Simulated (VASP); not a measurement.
# FeBiO3 (R3c) in VASP: single point with PBE+U

Aim: the single point of FeBiO3 with PBE+U.

All numbers are computed with VASP 6.6.1; they aren't measurements. Logs are shortened: lines on timing, memory, paths and dates and some standing lists are left out, and cuts for length are marked.

## (1) The cell of the first run

The structure is trigonal, space group R3c (No. 161). The conventional cell has a = 5.660 Å, b = 5.660 Å, c = 14.275 Å, α = 90.00°, β = 90.00°, γ = 120.00°. Within 2.6 Å of Fe (site symmetry 3) lie 6 O at 1.98 to 2.20 Å. Bi (site symmetry 3) has 6 O at 2.30 to 2.51 Å within 3.0 Å. Within 2.6 Å of O (site symmetry 1) lie 2 Fe at 1.98 to 2.20 Å and 2 Bi at 2.30 to 2.51 Å.

## (2) Single point, PBE+U, collinear spin, ferromagnetic start (13.20 Å³/atom)

Input file INCAR:

```
  ALGO = Normal
  EDIFF = 1E-6
  ENCUT = 700
  GGA = PE
  GGA_COMPAT = False
  ISIF = 2
  ISMEAR = 0
  ISPIN = 2
  LASPH = True
  LCHARG = False
  LDAU = True
  LDAUJ = 0 0 0
  LDAUL = 2 -1 -1
  LDAUPRINT = 1
  LDAUTYPE = 2
  LDAUU = 4 0 0
  LMAXMIX = 4
  LORBIT = 11
  LREAL = False
  LWAVE = False
  MAGMOM = 4.28 4.28 0.01 0.01 0.23 0.23 0.23 0.23 0.23 0.23
  NBANDS = 64
  NELM = 200
  PREC = Accurate
  SIGMA = 0.05
```

Input file KPOINTS:

```
k-points
0
Gamma
  4 4 4
```

Input file POSCAR:

```
FeBiO3
1.0
    2.8298069228      1.6337897886      4.7584395903
   -2.8298069228      1.6337897886      4.7584395903
    0.0000000000     -3.2675795773      4.7584395902
Fe Bi O
2 2 6
Direct
    0.2244153301      0.2244153301      0.2244153301
    0.7244153301      0.7244153301      0.7244153301
    0.0033617495      0.0033617495      0.0033617495
    0.5033617495      0.5033617495      0.5033617495
    0.3848633549      0.5371569537      0.9343026120
    0.9343026120      0.3848633549      0.5371569537
    0.5371569537      0.9343026120      0.3848633549
    0.4343026120      0.0371569537      0.8848633549
    0.0371569537      0.8848633549      0.4343026120
    0.8848633549      0.4343026120      0.0371569537
```

Potentials or basis: VASP PAW PBE potentials, release 64 (Fe_sv, Bi_d, O).

Command:

```sh
$ cat potpaw_PBE.64/Fe_sv/POTCAR potpaw_PBE.64/Bi_d/POTCAR potpaw_PBE.64/O/POTCAR > POTCAR
$ mpirun -np 1 vasp_std > vasp.out
```

OUTCAR:

```text
EDIFF = 1E-6
   ENCUT = 700
   GGA = PE
   ISIF = 2
   ISMEAR = 0
   ISPIN = 2
   LASPH = True
   LORBIT = 11
   LREAL = False
   NELM = 200
   PREC = Accurate

 ion  position               nearest neighbor table
   1  0.224  0.224  0.224-   6 1.98   7 1.98   5 1.98   8 2.20  10 2.20   9 2.20   3 3.16
   2  0.724  0.724  0.724-  10 1.98   8 1.98   9 1.98   7 2.20   6 2.20   5 2.20   4 3.16
   3  0.003  0.003  0.003-   9 2.30  10 2.30   8 2.30   6 2.51   5 2.51   7 2.51   1 3.16
   4  0.503  0.503  0.503-   5 2.30   6 2.30   7 2.30  10 2.51   9 2.51   8 2.51   2 3.16
   5  0.385  0.537  0.934-   1 1.98   2 2.20   4 2.30   3 2.51
   6  0.934  0.385  0.537-   1 1.98   2 2.20   4 2.30   3 2.51
   7  0.537  0.934  0.385-   1 1.98   2 2.20   4 2.30   3 2.51
   8  0.434  0.037  0.885-   2 1.98   1 2.20   3 2.30   4 2.51
   9  0.037  0.885  0.434-   2 1.98   1 2.20   3 2.30   4 2.51
  10  0.885  0.434  0.037-   2 1.98   1 2.20   3 2.30   4 2.51

  LATTYP: Found a trigonal (rhomboedric) cell.
 ALAT       =     5.7723325985
 COS(alpha) =     0.5193367582

  Lattice vectors:

 A1 = (   2.8298069228,   1.6337897886,   4.7584395903)
 A2 = (  -2.8298069228,   1.6337897886,   4.7584395903)
 A3 = (   0.0000000000,  -3.2675795773,   4.7584395902)

Analysis of symmetry for initial positions (statically):
=====================================================================
 Subroutine PRICEL returns:
 Original cell was already a primitive cell.

 Routine SETGRP: Setting up the symmetry group for a
 trigonal (rhombohedral) supercell.

 Subroutine GETGRP returns: Found  6 space group operations
 (whereof  3 operations were pure point group operations)
 out of a pool of 12 trial point group operations.

The static configuration has the point symmetry C_3 .
 The point group associated with its full space group is C_3v.

Analysis of symmetry for dynamics (positions and initial velocities):
=====================================================================
 Subroutine PRICEL returns:
 Original cell was already a primitive cell.

 Routine SETGRP: Setting up the symmetry group for a
 trigonal (rhombohedral) supercell.

 Subroutine GETGRP returns: Found  6 space group operations
 (whereof  3 operations were pure point group operations)
 out of a pool of 12 trial point group operations.

The dynamic configuration has the point symmetry C_3 .
 The point group associated with its full space group is C_3v.

Analysis of structural, dynamic, and magnetic symmetry:
=====================================================================
 Subroutine PRICEL returns:
 Original cell was already a primitive cell.

 Routine SETGRP: Setting up the symmetry group for a
 trigonal (rhombohedral) supercell.

 Subroutine GETGRP returns: Found  6 space group operations
 (whereof  3 operations were pure point group operations)
 out of a pool of 12 trial point group operations.

The overall configuration has the point symmetry C_3 .
 The point group associated with its full space group is C_3v.

 Subroutine INISYM returns: Found  6 space group operations
 (whereof  3 operations are pure point group operations),
 and found     1 'primitive' translations

----------------------------------------------------------------------------------------

                                     Primitive cell

  volume of cell :     131.9984

  direct lattice vectors                    reciprocal lattice vectors
     2.829806923  1.633789789  4.758439590     0.176690500  0.102012308  0.070050975
    -2.829806923  1.633789789  4.758439590    -0.176690500  0.102012308  0.070050975
     0.000000000 -3.267579577  4.758439590     0.000000000 -0.204024615  0.070050975

  length of vectors
     5.772332599  5.772332599  5.772332598     0.215715514  0.215715514  0.215715514

  position of ions in fractional coordinates (direct lattice)
     0.224415330  0.224415330  0.224415330
[... 159 lines left out ...]

atom =   2  type =  1  l = 2

 onsite density matrix

spin component  1

  0.9316  0.0076  0.0000 -0.0081  0.0000
  0.0076  0.9373  0.0000  0.0000 -0.0081
  0.0000  0.0000  0.9222 -0.0000 -0.0000
 -0.0081  0.0000 -0.0000  0.9373 -0.0076
  0.0000 -0.0081 -0.0000 -0.0076  0.9316

spin component  2

  0.1159  0.0241  0.0000 -0.0432  0.0000
  0.0241  0.1323  0.0000  0.0000 -0.0432
  0.0000  0.0000  0.0712 -0.0000 -0.0000
 -0.0432  0.0000 -0.0000  0.1323 -0.0241
  0.0000 -0.0432 -0.0000 -0.0241  0.1159

 occupancies and eigenvectors

  o =  0.0712  v =  0.0000  0.0000  0.0000  0.0000  0.0000  0.0000 -0.0000  1.0000 -0.0000 -0.0000      0.0000  0.0000  0.0000  0.0000  0.0000  0.0000  0.0000  0.0000  0.0000  0.0000
  o =  0.0740  v =  0.0000  0.0000  0.0000  0.0000  0.0000  0.1917 -0.6260 -0.0000 -0.1632 -0.7381      0.0000  0.0000  0.0000  0.0000  0.0000  0.0000  0.0000  0.0000  0.0000  0.0000
  o =  0.0740  v =  0.0000  0.0000  0.0000  0.0000  0.0000  0.7381 -0.1632 -0.0000  0.6260  0.1917      0.0000  0.0000  0.0000  0.0000  0.0000  0.0000  0.0000  0.0000  0.0000  0.0000
  o =  0.1743  v =  0.0000  0.0000  0.0000  0.0000  0.0000 -0.6260 -0.1916 -0.0000  0.7381 -0.1632      0.0000  0.0000  0.0000  0.0000  0.0000  0.0000  0.0000  0.0000  0.0000  0.0000
  o =  0.1743  v =  0.0000  0.0000  0.0000  0.0000  0.0000  0.1632  0.7381  0.0000  0.1916 -0.6260      0.0000  0.0000  0.0000  0.0000  0.0000  0.0000  0.0000  0.0000  0.0000  0.0000
  o =  0.9222  v =  0.0000 -0.0000  1.0000 -0.0000 -0.0000  0.0000  0.0000  0.0000  0.0000  0.0000      0.0000  0.0000  0.0000  0.0000  0.0000  0.0000  0.0000  0.0000  0.0000  0.0000
  o =  0.9230  v =  0.2907 -0.5698 -0.0000 -0.2262 -0.7346  0.0000  0.0000  0.0000  0.0000  0.0000      0.0000  0.0000  0.0000  0.0000  0.0000  0.0000  0.0000  0.0000  0.0000  0.0000
  o =  0.9230  v =  0.7346 -0.2262 -0.0000  0.5698  0.2907  0.0000  0.0000  0.0000  0.0000  0.0000      0.0000  0.0000  0.0000  0.0000  0.0000  0.0000  0.0000  0.0000  0.0000  0.0000
  o =  0.9460  v = -0.5697 -0.2904 -0.0000  0.7347 -0.2264  0.0000  0.0000  0.0000  0.0000  0.0000      0.0000  0.0000  0.0000  0.0000  0.0000  0.0000  0.0000  0.0000  0.0000  0.0000
  o =  0.9460  v =  0.2264  0.7347  0.0000  0.2904 -0.5697  0.0000  0.0000  0.0000  0.0000  0.0000      0.0000  0.0000  0.0000  0.0000  0.0000  0.0000  0.0000  0.0000  0.0000  0.0000

 number of electron      97.9999982 magnetization       9.9999994

 Free energy of the ion-electron system (eV)
  ---------------------------------------------------
  ext. energy  EPLUGINS =         0.00000000
  ---------------------------------------------------
  free energy    TOTEN  =       -62.31877798 eV

  energy without entropy =      -62.31877798  energy(sigma->0) =      -62.31877798

 E-fermi :   6.7972     XC(G=0): -11.1192

 val. band max:        6.3169690414   @ k =   0.0000   0.0000   0.0000
 cond. band min:       7.8573909399   @ k =   0.5000   0.2500  -0.0000
 fundamental gap:      1.5404218986
 Fermi energy:         6.7971942242

 spin component 1

 k-point     1 :       0.0000    0.0000    0.0000
  band No.  band energies     occupation
      1     -85.0024      1.00000
      2     -85.0023      1.00000
      3     -51.0156      1.00000
      4     -51.0150      1.00000
      5     -50.9300      1.00000
      6     -50.9300      1.00000
[... 821 lines left out ...]
     60      11.5410      0.00000
     61      15.0247      0.00000
 Fermi energy:         6.7971942242

 spin component 2

 k-point     1 :       0.0000    0.0000    0.0000
  band No.  band energies     occupation
      1     -79.9590      1.00000
      2     -79.9589      1.00000
      3     -46.0766      1.00000
      4     -46.0755      1.00000
      5     -46.0104      1.00000
      6     -46.0104      1.00000
[... 821 lines left out ...]
     60      11.7310      0.00000
     61      16.1736      0.00000
 [bands above 61 left out]

------------------------ aborting loop because EDIFF is reached ----------------------------------------

  FORCE on cell =-STRESS in cart. coord.  units (eV):
  Direction    XX          YY          ZZ          XY          YZ          ZX
  --------------------------------------------------------------------------------------
  -------------------------------------------------------------------------------------
  Total       -0.8764196     -0.8764196     -0.8962833      0.0000000     -0.0000000      0.0000000
  in kB      -10.6378501    -10.6378501    -10.8789530      0.0000000     -0.0000000      0.0000000
  external PRESSURE =     -10.7182177 kB  Pullay stress =       0.0000000 kB

 VOLUME and BASIS-vectors are now :
 -----------------------------------------------------------------------------
  energy-cutoff  :      700.00
  volume of cell :      132.00
      direct lattice vectors                 reciprocal lattice vectors
     2.829806923  1.633789789  4.758439590     0.176690500  0.102012308  0.070050975
    -2.829806923  1.633789789  4.758439590    -0.176690500  0.102012308  0.070050975
     0.000000000 -3.267579577  4.758439590     0.000000000 -0.204024615  0.070050975

 POSITION                                       TOTAL-FORCE (eV/Angst)
 -----------------------------------------------------------------------------------
      0.00000     -0.00000      3.20360        -0.000000      0.000000     -0.092986
      0.00000     -0.00000     10.34126        -0.000000      0.000000     -0.092986
      0.00000     -0.00000      0.04799        -0.000000      0.000000     -0.042905
      0.00000     -0.00000      7.18565        -0.000000      0.000000     -0.042905
     -0.43096     -1.54652      8.83320         0.033507     -0.038120      0.045297
      1.55481      0.40004      8.83320         0.016259      0.048078      0.045297
     -1.12385      1.14648      8.83320        -0.049767     -0.009958      0.045297
      1.12385     -2.12110      6.45398         0.049767     -0.009958      0.045297
     -2.39885      0.08727      6.45398        -0.033507     -0.038120      0.045297
      1.27500      2.03383      6.45398        -0.016259      0.048078      0.045297
 -----------------------------------------------------------------------------------
    total drift:                                0.000000     -0.000001      0.000012

  FREE ENERGIE OF THE ION-ELECTRON SYSTEM (eV)
  ---------------------------------------------------
  free  energy   TOTEN  =       -62.3187779762 eV

  energy  without entropy=      -62.3187779762  energy(sigma->0) =      -62.31877798

 total charge

# of ion       s       p       d       tot
------------------------------------------
    1        2.138   6.031   5.207  13.376
    2        2.138   6.031   5.207  13.376
    3        1.649   0.850  10.020  12.519
    4        1.649   0.850  10.020  12.519
    5        1.565   3.422   0.000   4.988
    6        1.565   3.422   0.000   4.988
    7        1.565   3.422   0.000   4.988
    8        1.565   3.422   0.000   4.988
    9        1.565   3.422   0.000   4.988
   10        1.565   3.422   0.000   4.988
--------------------------------------------------
tot         16.965  34.297  30.455  81.717

 magnetization (x)

# of ion       s       p       d       tot
------------------------------------------
    1        0.017   0.018   4.083   4.118
    2        0.017   0.018   4.083   4.118
    3        0.005   0.013   0.001   0.019
    4        0.005   0.013   0.001   0.019
    5        0.012   0.180   0.000   0.192
    6        0.012   0.180   0.000   0.192
    7        0.012   0.180   0.000   0.192
    8        0.012   0.180   0.000   0.192
    9        0.012   0.180   0.000   0.192
   10        0.012   0.180   0.000   0.192
--------------------------------------------------
tot          0.114   1.142   8.169   9.425
```

It took 13 min on 1 thread of Intel Xeon Platinum 8259CL at 2.50GHz (Skylake/Cascade Lake), shared host; peak memory 0.59 GiB.

Results:

```yaml
Free_energy: -62.3188 eV
Pressure: -1.1 GPa
Largest_force: 0.093 eV/Å
Band_gap_on_the_k_mesh: 1.54 eV (least direct gap 1.61 eV)
Net_moment: 10.00 μB per cell
Site_moments: Fe +4.12; Bi +0.02; O +0.19 μB
Valence_electrons_inside_the_program's_atomic_spheres: Fe 13.38; Bi 12.52; O 4.99
```

Forces in eV/Å, atoms in the order of the input:
```
Fe   0.000  0.000 -0.093
Fe   0.000  0.000 -0.093
Bi   0.000  0.000 -0.043
Bi   0.000  0.000 -0.043
O    0.034 -0.038  0.045
O    0.016  0.048  0.045
O   -0.050 -0.010  0.045
O    0.050 -0.010  0.045
O   -0.034 -0.038  0.045
O   -0.016  0.048  0.045
```

Levels at points of the mesh, in eV from the valence-band top:
Spin up:
```tsv
k point	band 50	band 51	band 52	band 53	band 54	band 55	band 56	band 57	band 58	band 59
(0.00, 0.00, 0.00)	-1.25	-0.89	-0.88	0.00	0.00	4.80	4.80	5.35	5.79	5.94
(0.50, 0.00, 0.00)	-1.19	-0.76	-0.76	-0.45	-0.45	3.67	3.67	4.88	4.88	5.75
(0.50, 0.50, 0.00)	-1.45	-1.28	-0.54	-0.48	-0.01	2.93	4.11	4.37	5.16	5.50
(0.50, 0.50, 0.50)	-0.76	-0.76	-0.76	-0.48	-0.48	3.45	3.45	5.22	5.22	5.22
```
Spin down:
| k point | band 41 | band 42 | band 43 | band 44 | band 45 | band 46 | band 47 | band 48 |
| --- | --- | --- | --- | --- | --- | --- | --- | --- |
| (0.00, 0.00, 0.00) | -0.97 | -0.97 | -0.75 | -0.72 | 1.61 | 1.61 | 1.90 | 2.03 |
| (0.50, 0.00, 0.00) | -1.50 | -1.50 | -0.78 | -0.78 | 1.59 | 1.59 | 1.84 | 1.84 |
| (0.50, 0.50, 0.00) | -1.55 | -1.37 | -1.15 | -0.49 | 1.65 | 1.89 | 1.96 | 1.97 |
| (0.50, 0.50, 0.50) | -1.74 | -1.74 | -0.53 | -0.53 | 1.88 | 1.88 | 1.92 | 1.92 |

Eigenvalues of the final occupation matrices:
```csv
site,spin,trace,eigenvalues
site 1 d,1,4.66,0.92 0.92 0.92 0.95 0.95
site 1 d,2,0.57,0.07 0.07 0.07 0.17 0.17
site 2 d,1,4.66,0.92 0.92 0.92 0.95 0.95
site 2 d,2,0.57,0.07 0.07 0.07 0.17 0.17
```

Caveat: spin-orbit coupling is left out, which moves the levels of the heavy elements; the run started ferromagnetic, and an antiferromagnetic order may lie lower in energy. The state reached can hang on the start; a lower one may exist.
